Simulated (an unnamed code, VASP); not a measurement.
Given: the input of a run of the unnamed code on Re.

File input.yaml:

```yaml
crystal:
  lattice:
    - [2.7608, 0.0, 0.0]
    - [-1.3804, 2.3909229348, 0.0]
    - [0.0, 0.0, 4.4582]
  atoms:
    - { symbol: Re, position: [0.6666666667, 0.3333333333, 0.75] }
    - { symbol: Re, position: [0.3333333333, 0.6666666667, 0.25] }
kpoints:
  mp_grid: { grid: [6, 6, 3] }
scf:
  occupations: { method: fermi_dirac, width: 0.03 }
hamiltonian:
  xc: pbe
  pseudopotentials: { kind: all_electron, lapw: { basis_error: 0.004 } }
output:
  forces: true
  stress: true
  eigenvalues: true
```

Potentials or basis: all-electron LAPW, scalar-relativistic.

Run with:

```sh
$ dft run input.yaml --threads 1 --pin off --max-ram 3072MiB --backend cpu --events-out ev --progress --plain --runs-dir out
```

Set up the same calculation for VASP 6.6.1. Potentials there: VASP PAW PBE potentials, release 64 (Re).

As run (the cutoff follows the program's own potentials):

The input INCAR:

```
PREC = Accurate ; ENCUT = 520
EDIFF = 1E-7 ; ISMEAR = -1
SIGMA = 0.03 ; LREAL = F
LASPH = T ; NELM = 60
ALGO = Fast ; ISIF = 2
LWAVE = F ; LCHARG = F
GGA = PE ; NBANDS = 14
```

File KPOINTS:

```
Automatic mesh
0
Gamma
  6 6 3
```

Contents of POSCAR:

```
Re
1.0
    2.7608000000      0.0000000000      0.0000000000
   -1.3804000000      2.3909229348      0.0000000000
    0.0000000000      0.0000000000      4.4582000000
Re
2
Direct
    0.6666666667      0.3333333333      0.7500000000
    0.3333333333      0.6666666667      0.2500000000
```

Potentials or basis: VASP PAW PBE potentials, release 64 (Re).

Launch:

```console
$ cat potpaw_PBE.64/Re/POTCAR > POTCAR
$ mpirun -np 1 vasp_std > vasp.out
```

Both were run:

|  | VASP | unnamed code | unnamed code less VASP |
| --- | --- | --- | --- |
| gap on the k mesh at the Fermi level (eV) | none | none | - |
| pressure (GPa) | 5.7 | 6.2 | +0.54 |
| traceless stress, the component that is largest in VASP (GPa) | -3.97 | -3.88 | +0.086 |

A gap of «none» marks a metal or a gap that the smearing closes. The unnamed code ran all-electron here, and VASP with PAW potentials.

The k mesh is coarse, so the values compare programs but aren't converged. Neither program's run includes spin-orbit coupling. Noted on the unnamed code's run: the k mesh is thin for a metal, which can move the energy by tens of meV per atom.

Cost of the runs:

|  | unnamed code | VASP |
| --- | --- | --- |
| wall time | 3.5 s | not given |
| run on | 1 thread | 1 core |
| processor | Intel Xeon 6975P-C (Granite Rapids) | AMD EPYC 7R13 (Zen 3) |
| launch command | `dft run input.yaml --threads 1 --pin off --max-ram 3072MiB --backend cpu --events-out ev --progress --plain --runs-dir out` | `mpirun -np 1 vasp_std > vasp.out` |

Each run was timed once on a shared host, so it is rough. A time includes anything else that the run computed. The unnamed code was a development build. These times show the scale of the cost.
